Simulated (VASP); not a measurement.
Here is a VASP 6.6.1 calculation.

INCAR

```
SYSTEM = Te2Pt
ALGO = Normal
DIPOL = 0.5 0.5 0.255
EDIFF = 1E-6
ENCUT = 400
GGA = RE
GGA_COMPAT = .FALSE.
IDIPOL = 3
ISIF = 2
ISMEAR = 0
IVDW = 12
LASPH = .TRUE.
LCHARG = .FALSE.
LDIPOL = .TRUE.
LREAL = .FALSE.
LWAVE = .FALSE.
NBANDS = 18
NELM = 120
NELMDL = -8
PREC = Accurate
SIGMA = 0.05
```

Contents of KPOINTS:

```
k-points
0
G
  9 9 1
  0 0 0
```

File POSCAR:

```
Te2Pt
1.0
    3.9737191184      0.0000000000      0.0000000000
   -1.9868595592      3.4413417041      0.0000000000
    0.0000000000      0.0000000000     23.1325103488
Pt Te
1 2
Direct
    0.0000000000      0.0000000000      0.2554036505
    0.3333333333      0.6666666667      0.3162758846
    0.6666666667      0.3333333333      0.1945314163
```

Potentials or basis: VASP PAW PBE potentials, release 64 (Pt, Te).

The run is started by

```console
$ cat potpaw_PBE.64/Pt/POTCAR potpaw_PBE.64/Te/POTCAR > POTCAR
$ mpirun -np 1 vasp_std > vasp.out
```

(1) Estimate the largest force.

(2) What does it give for the dispersion energy per atom?

(3) What does it give for the band gap on the k mesh?

## Answers

(1) 0.028 eV/Å.

(2) -0.673 eV.

(3) 0.70 eV (least direct gap 1.18 eV).

Caveat: the PAW data sets were made with another functional, which shifts forces and pressure a little; spin-orbit coupling is left out, which moves the levels of the heavy elements.

The revPBE+D3(BJ) single point behind this (3 atoms in its input) took 1.9 min of wall time on one MPI rank of Intel Xeon (Emerald Rapids). The host was shared with other jobs.
